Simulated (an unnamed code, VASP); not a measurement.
**Two plane-wave programs on CdCl3**

```
Cd Cl
1.0
     1.90166    1.09792    9.56786
    -1.90166    1.09792    9.56786
     0.00000   -2.19585    9.56786
Cd Cl
1 3
Cartesian
  0.0000 0.0000 0.0000
  0.0000 0.0000 8.0854
  0.0000 0.0000 20.6182
  0.0000 0.0000 14.3518
```

Alike in both runs: functional PBE; k mesh 6 × 6 × 6; occupations gaussian, width 0.1 eV; no spin polarisation.

The unnamed code relaxed the structure, and its values are those at the end. VASP's run is a single point on that final structure, the one shown.

```csv
,VASP,unnamed code
version,VASP 6.6.1,unnamed code
potentials or method,"VASP PAW PBE potentials, release 64 (Cd, Cl)","scalar-relativistic, plane waves, PAW"
plane-wave cutoff (eV),520,420
valence electrons in the cell,33,41
```

The unnamed code gave:

```
gap on the k mesh at the Fermi level (eV) : none
pressure (GPa)                            : 0.0
rms of the force components (eV/Å)        : 0.000
```

**Question.** Which values does VASP return?

**Answer.** gap on the k mesh at the Fermi level (eV): none; pressure (GPa): 0.2; rms of the force components (eV/Å): 0.016.

A gap of «none» marks a metal or a gap that the smearing closes. VASP's potentials hold 33 valence electrons a cell and the unnamed code's 41, so a difference there can come from the potentials and not from the codes.

Run times:

- unnamed code: 108 s of wall time on 1 thread of an Intel Xeon Platinum 8488C (Sapphire Rapids), started by `dft run input.yaml --threads 1 --pin off --max-ram 2560MiB --backend cpu --events-out ev --progress --plain --runs-dir out`.

Each run was timed once on a host shared with other jobs, which can slow it. The unnamed code's time covers its whole relaxation, of 28 steps. The unnamed code was a development build. These times show the scale of the cost.
